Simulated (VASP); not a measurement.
System: As, a slab with vacuum.

```
CELL_PARAMETERS angstrom
3.60551 0.00000 0.00000
-1.80275 3.12246 0.00000
0.00000 0.00000 22.78218
ATOMIC_POSITIONS crystal
As 0.33333 0.66667 0.46947
As 0.66667 0.33333 0.53053
```

Base run:

- Program: VASP 6.6.1
- Functional: PBE0
- Potentials or basis: VASP PAW PBE potentials, release 64 (As)
- Cutoff: 400 eV
- k mesh: 6 × 6 × 1
- Occupations: gaussian, width 0.01 eV
- Spin: no spin polarisation

Its results: band gap on the k mesh 2.94 eV (least direct gap 3.38 eV); largest force 0.504 eV/Å.

Q: The run is repeated on the same cell with these changes: functional from PBE0 to HSE06. What comes out?

A: Band gap on the k mesh 2.26 eV (least direct gap 2.72 eV); largest force 0.490 eV/Å.

Caveats: the PAW data sets were made with another functional, which shifts forces and pressure a little.

A k mesh can miss the band edges.

Wall time of the runs with 2 atoms in the input: HSE06 single point, 2.6 min; PBE0 single point, 3 min. They ran on one MPI rank of Intel Xeon 8481C. The times give a sense of scale, and aren't a controlled comparison. The hosts were shared, so the times are rough.
